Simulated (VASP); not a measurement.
# LaSiIr in VASP: single point with r2SCAN

Aim: the single point of LaSiIr with r2SCAN.

Program: VASP 6.6.1. These are calculated values, not measurements. Logs are shortened: lines on timing, memory, paths and dates and some standing lists are left out, and cuts for length are marked.

## 1. The cell of the first run

The cell holds a disordered packing, 12 atoms: a = 7.155 Å, b = 6.108 Å, c = 6.265 Å, α = 99.04°, β = 77.50°, γ = 103.77°.

## 2. Single point, r2SCAN

POSCAR reads:

```
LaSiIr
1.0
    7.1005300000     -0.8233110000      0.3112140000
   -0.7464410000      6.0501460000     -0.3816890000
    1.0407510000     -0.4769950000      6.1599370000
La Ir Si
4 4 4
Direct
    0.3082150000      0.5902880000      0.3610950000
    0.7310150000      0.3637610000      0.5852600000
    0.7052890000      0.0336830000      0.9731440000
    0.9447890000      0.6585200000      0.1291580000
    0.4317960000      0.6065120000      0.8629880000
    0.0143670000      0.1721960000      0.2358860000
    0.3023340000      0.1012030000      0.3808900000
    0.3499760000      0.2068470000      0.9849530000
    0.6662210000      0.7797030000      0.5282100000
    0.9622790000      0.9918310000      0.5672700000
    0.4314570000      0.9735020000      0.6497970000
    0.0938900000      0.2635460000      0.8122210000
```

INCAR.step1 reads:

```
PREC = Accurate ; ENCUT = 520
ISMEAR = 1 ; SIGMA = 0.0254
LREAL = False ; LASPH = True
NELM = 60 ; NBANDS = 60
GGA = PE ; ALGO = Normal
EDIFF = 1E-4 ; LWAVE = True
LCHARG = False
```

INCAR.step2 reads:

```
PREC = Accurate ; ENCUT = 520
EDIFF = 1E-7 ; ISMEAR = 1
SIGMA = 0.0254 ; LREAL = False
LASPH = True ; NELM = 60
ALGO = Normal ; ISIF = 2
LWAVE = False ; LCHARG = True
METAGGA = R2SCAN ; LMIXTAU = True
LELF = True ; LVHAR = True
NBANDS = 60 ; ISTART = 1
```

KPOINTS reads:

```
Automatic mesh
0
Gamma
  3 3 3
  0.5 0.5 0.5
```

Potentials or basis: VASP PAW PBE potentials, release 64 (La, Ir, Si).

Run with:

```console
> cat potpaw_PBE.64/La/POTCAR potpaw_PBE.64/Ir/POTCAR potpaw_PBE.64/Si/POTCAR > POTCAR
> cp INCAR.step1 INCAR
> mpirun -np 1 vasp_std > vasp.out
> cp INCAR.step2 INCAR
> mpirun -np 1 vasp_std > vasp.out
```

OUTCAR:

```text
PREC = Accurate
   ENCUT = 520
   EDIFF = 1E-7
   ISMEAR = 1
   LREAL = False
   LASPH = True
   NELM = 60
   ISIF = 2
   METAGGA = R2SCAN
   ISTART = 1

 ion  position               nearest neighbor table
   1  0.308  0.590  0.361-  11 2.81   9 2.89   7 3.00   6 3.01   5 3.06   8 3.07   7 3.11   4 3.37
                             5 3.43
   2  0.731  0.364  0.585-   9 2.78  11 2.82   6 2.95   5 2.98  10 3.09   3 3.34   8 3.34   4 3.49
                             7 3.51
   3  0.705  0.034  0.973-  10 2.81  12 2.84   6 2.93   5 2.95   8 2.96   9 3.00  11 3.04   2 3.34
                             7 3.47   4 3.53
   4  0.945  0.659  0.129-   9 2.96   6 3.05  12 3.12  10 3.16   6 3.32   1 3.37   2 3.49   3 3.53
[... 9 lines left out ...]
   9  0.666  0.780  0.528-  11 2.22  10 2.25   5 2.58   2 2.78   1 2.89   4 2.96   3 3.00
  10  0.962  0.992  0.567-   9 2.25  12 2.25   6 2.42   7 2.44   3 2.81   2 3.09   4 3.16
  11  0.431  0.974  0.650-   9 2.22   8 2.39   7 2.39   5 2.78   1 2.81   2 2.82   3 3.04
  12  0.094  0.264  0.812-  10 2.25   8 2.43   6 2.71   5 2.84   3 2.84   7 2.94   4 3.12

  LATTYP: Found a triclinic cell.
 ALAT       =     6.1079560641
 B/A-ratio  =     1.3152279026
 C/A-ratio  =     1.1714023298
 COS(alpha) =     0.0121857456
 COS(beta)  =     0.2379787501
 COS(gamma) =     0.6377597870

  Lattice vectors:

 A1 = (   0.7464410000,  -6.0501460000,   0.3816890000)
 A2 = (  -0.2943100000,  -5.5731510000,  -5.7782480000)
 A3 = (   7.1005300000,  -0.8233110000,   0.3112140000)

Analysis of symmetry for initial positions (statically):
=====================================================================
 Subroutine PRICEL returns:
 Original cell was already a primitive cell.

 Routine SETGRP: Setting up the symmetry group for a
 triclinic supercell.

 Subroutine GETGRP returns: Found  1 space group operations
 (whereof  1 operations were pure point group operations)
 out of a pool of  2 trial point group operations.

The static configuration has the point symmetry C_1 .

Analysis of symmetry for dynamics (positions and initial velocities):
=====================================================================
 Subroutine PRICEL returns:
 Original cell was already a primitive cell.

 Routine SETGRP: Setting up the symmetry group for a
 triclinic supercell.

 Subroutine GETGRP returns: Found  1 space group operations
 (whereof  1 operations were pure point group operations)
 out of a pool of  2 trial point group operations.

The dynamic configuration has the point symmetry C_1 .

 Subroutine INISYM returns: Found  1 space group operations
 (whereof  1 operations are pure point group operations),
 and found     1 'primitive' translations

----------------------------------------------------------------------------------------

                                     Primitive cell

  volume of cell :     258.0261

  direct lattice vectors                    reciprocal lattice vectors
     7.100530000 -0.823311000  0.311214000     0.143731398  0.016280470 -0.023023433
    -0.746441000  6.050146000 -0.381689000     0.019079837  0.168257856  0.009805424
     1.040751000 -0.476995000  6.159937000    -0.006079390  0.009603258  0.164110094

  length of vectors
     7.154873964  6.107956064  6.265421831     0.146471318  0.169619848  0.164503205

  position of ions in fractional coordinates (direct lattice)
     0.308215000  0.590288000  0.361095000
     0.731015000  0.363761000  0.585260000
     0.705289000  0.033683000  0.973144000
     0.944789000  0.658520000  0.129158000
     0.431796000  0.606512000  0.862988000
     0.014367000  0.172196000  0.235886000
     0.302334000  0.101203000  0.380890000
     0.349976000  0.206847000  0.984953000
     0.666221000  0.779703000  0.528210000
     0.962279000  0.991831000  0.567270000
     0.431457000  0.973502000  0.649797000
     0.093890000  0.263546000  0.812221000

  ion indices of the primitive-cell ions
   primitive index   ion index
                 1           1
                 2           2
                 3           3
                 4           4
                 5           5
                 6           6
                 7           7
                 8           8
                 9           9
                10          10
                11          11
                12          12

----------------------------------------------------------------------------------------

 KPOINTS: Automatic mesh

Automatic generation of k-mesh.
 Grid dimensions read from file:
 generate k-points for:    3    3    3

 Generating k-lattice:

  Cartesian coordinates                     Fractional coordinates (reciprocal lattice)
     0.047910466  0.005426823 -0.007674478     0.333333333  0.000000000 -0.000000000
     0.006359946  0.056085952  0.003268475     0.000000000  0.333333333  0.000000000
    -0.002026463  0.003201086  0.054703365    -0.000000000  0.000000000  0.333333333

  Length of vectors
     0.048823773  0.056539949  0.054834402

  Shift w.r.t. Gamma in fractional coordinates (k-lattice)
     0.500000000  0.500000000  0.500000000

 Subroutine IBZKPT returns following result:
 ===========================================

 Found     14 irreducible k-points:

 Following reciprocal coordinates:
            Coordinates               Weight
  0.166667  0.166667  0.166667      2.000000
  0.500000  0.166667  0.166667      2.000000
 -0.166667  0.166667  0.166667      2.000000
  0.166667  0.500000  0.166667      2.000000
  0.500000  0.500000  0.166667      2.000000
 -0.166667  0.500000  0.166667      2.000000
  0.166667 -0.166667  0.166667      2.000000
  0.500000 -0.166667  0.166667      2.000000
 -0.166667 -0.166667  0.166667      2.000000
  0.166667  0.166667  0.500000      2.000000
  0.500000  0.166667  0.500000      2.000000
 -0.166667  0.166667  0.500000      2.000000
  0.166667  0.500000  0.500000      2.000000
  0.500000  0.500000  0.500000      1.000000
   k-points           NKPTS =     14   k-points in BZ     NKDIM =     14   number of bands    NBANDS=     60
   number of dos      NEDOS =    301   number of ions     NIONS =     12
   total plane-waves  NPLWV = 124416
   dimension x,y,z NGX =    54 NGY =   48 NGZ =   48
   dimension x,y,z NGXF=   108 NGYF=   96 NGZF=   96
   ions per type =               4   4   4
   NGX,Y,Z   is equivalent  to a cutoff of  12.55, 13.06, 12.74 a.u.
   NGXF,Y,Z  is equivalent  to a cutoff of  25.09, 26.13, 25.47 a.u.
 SYSTEM =  unknown system
   PREC   = accura    normal or accurate (medium, high low for compatibility)
   ISTART =      1    job   : 0-new  1-cont  2-samecut
   ICHARG =      0    charge: 1-file 2-atom 10-const
   ISPIN  =      1    spin polarized calculation?
   LNONCOLLINEAR =      F non collinear calculations
   LSORBIT =      F    spin-orbit coupling
   LASPH  =      T    aspherical Exc in radial PAW
   ENCUT  =  520.0 eV  38.22 Ry    6.18 a.u.  13.30 11.36 11.65*2*pi/ulx,y,z
   NELM   =     60;   NELMIN=  2; NELMDL=  0     # of ELM steps
   EDIFF  = 0.1E-06   stopping-criterion for ELM
   LREAL  =      F    real-space projection
   EDIFFG = 0.1E-05   stopping-criterion for IOM
   NSW    =      0    number of steps for IOM
   IBRION =     -1    ionic relax: 0-MD 1-quasi-New 2-CG
   NFREE  =      0    steps in history (QN), initial steepest desc. (CG)
   ISIF   =      2    stress and relaxation
   ISYM   =      2    0-nonsym 1-usesym 2-fastsym
   POTIM  = 0.5000    time-step for ionic-motion
   TEBEG  =    0.0;   TEEND  =   0.0 temperature during run
   PSTRESS=    0.0 pullay stress
   NELECT =      96.0000    total number of electrons
   NUPDOWN=      -1.0000    fix difference up-down
   EMIN   =  10.00;   EMAX   =-10.00  energy-range for DOS
   EFERMI =   0.00;   METHOD = LEGACY
   ISMEAR =     1;   SIGMA  =   0.03  broadening in eV -4-tet -1-fermi 0-gaus
   EFERMI_NEDOS =   21; number of points for ismear=-14 and -15
   IALGO  =     38    algorithm
   IMIX   =      4    mixing-type and parameters
     AMIX     =   0.40;   BMIX     =  1.00
     AMIX_MAG =   1.60;   BMIX_MAG =  1.00
  volume/ion in A,a.u.               =      21.50       145.10
  Fermi-wavevector in a.u.,A,eV,Ry     =   1.177454  2.225066 18.863095  1.386398
  Thomas-Fermi vector in A             =   2.313800
   LORBIT       =      0    0 simple, 1 ext, 2 COOP (PROOUT), +10 PAW based schemes
   METAGGA = R2SCAN    functional components
   LHFCALC =     F    Hartree Fock is set to
   AEXX    =    0.0000 exact exchange contribution
   IVDW    =     0    specifies the selected vdW correction
   LEPSILON=     F    determine dielectric tensor
   LRPA    =     F    only Hartree local field effects (RPA)
 non-spin polarized calculation
 Methfessel and Paxton  Order N= 1 SIGMA  =   0.03
  energy-cutoff  :      520.00
  volume of cell :      258.03
 maximum number of plane-waves:      6966
 NGX is ok and might be reduce to    54
   NGX = 27   NGY = 23   NGZ = 23

 number of electron      95.9999998 magnetization

 Free energy of the ion-electron system (eV)
  ---------------------------------------------------
  ext. energy  EPLUGINS =         0.00000000
  ---------------------------------------------------
  free energy    TOTEN  =      -367.52934169 eV

  energy without entropy =     -367.52953411  energy(sigma->0) =     -367.52940583

 E-fermi :   8.6900     XC(G=0): -11.5846

 val. band max:        8.6179577313   @ k =   0.5000  -0.1667   0.1667
 cond. band min:       8.7097507010   @ k =   0.5000   0.5000   0.1667
 fundamental gap:      0.0917929697
 Fermi energy:         8.6899759825

 k-point     1 :       0.1667    0.1667    0.1667
  band No.  band energies     occupation
      1     -25.5661      2.00000
      2     -24.8298      2.00000
      3     -24.6727      2.00000
      4     -24.2851      2.00000
      5      -9.3442      2.00000
      6      -9.1799      2.00000
[... 871 lines left out ...]
     59      10.6793      0.00000
     60      10.7223      0.00000

------------------------ aborting loop because EDIFF is reached ----------------------------------------

  FORCE on cell =-STRESS in cart. coord.  units (eV):
  Direction    XX          YY          ZZ          XY          YZ          ZX
  --------------------------------------------------------------------------------------
  -------------------------------------------------------------------------------------
  Total       17.4362464      9.4424371      6.6456967      0.8281469      4.3132510      2.3704277
  in kB      108.2679501     58.6315017     41.2655308      5.1422634     26.7825328     14.7188416
  external PRESSURE =      69.3883275 kB  Pullay stress =       0.0000000 kB

 VOLUME and BASIS-vectors are now :
 -----------------------------------------------------------------------------
  energy-cutoff  :      520.00
  volume of cell :      258.03
      direct lattice vectors                 reciprocal lattice vectors
     7.100530000 -0.823311000  0.311214000     0.143731398  0.016280470 -0.023023433
    -0.746441000  6.050146000 -0.381689000     0.019079837  0.168257856  0.009805424
     1.040751000 -0.476995000  6.159937000    -0.006079390  0.009603258  0.164110094

 POSITION                                       TOTAL-FORCE (eV/Angst)
 -----------------------------------------------------------------------------------
      2.12368      3.14533      2.09494        -0.161852     -0.456009      0.062048
      5.52818      1.31979      3.69382         0.443098     -0.349338     -0.056390
      5.99558     -0.84107      6.20115        -1.921145     -0.646891      2.701919
      6.35138      3.14468      0.83829         0.319481      0.243330     -1.386056
      3.51141      2.90234      5.21883        -0.396248      0.054294     -1.646139
      0.21898      0.91747      1.39179        -1.348294      0.728688     -0.882762
      2.46760      0.18170      2.40172         0.734018     -1.434078      1.409146
      3.35571      0.49350      6.09721         0.624129      0.154426     -1.347001
      4.69825      3.91686      3.16347        -0.188886      0.440884      0.172668
      6.68273      4.93788      3.41525         1.808485     -0.720297     -1.639889
      3.01319      5.22466      3.76541        -1.759260      0.927677      1.726339
      1.31527      1.12977      4.93186         1.846474      1.057312      0.886117
 -----------------------------------------------------------------------------------
    total drift:                                0.000114     -0.000404     -0.003027

  FREE ENERGIE OF THE ION-ELECTRON SYSTEM (eV)
  ---------------------------------------------------
  free  energy   TOTEN  =      -367.5293416910 eV

  energy  without entropy=     -367.5295341126  energy(sigma->0) =     -367.52940583
```

Run time: 32 min. Hardware: 1 thread of Intel Xeon Platinum 8259CL at 2.50GHz (Skylake/Cascade Lake), shared host; peak memory 0.49 GiB.

Results:

| Quantity | Value |
| --- | --- |
| Free energy | -367.5293 eV |
| Pressure | 6.9 GPa |
| Largest force | 3.378 eV/Å |
| Band gap on the k mesh | zero (bands 48 and 49 overlap by 0.20 eV) |

Forces on the atoms (eV/Å):
```
La  -0.162 -0.456  0.062
La   0.443 -0.349 -0.056
La  -1.921 -0.647  2.702
La   0.319  0.243 -1.386
Ir  -0.396  0.054 -1.646
Ir  -1.348  0.729 -0.883
Ir   0.734 -1.434  1.409
Ir   0.624  0.154 -1.347
Si  -0.189  0.441  0.173
Si   1.808 -0.720 -1.640
Si  -1.759  0.928  1.726
Si   1.846  1.057  0.886
```

Caveat: the PAW data sets were made with another functional, which shifts forces and pressure a little; spin-orbit coupling is left out, which moves the levels of the heavy elements.

The gap in the log of VASP goes by the Fermi energy; the results here count the filled bands.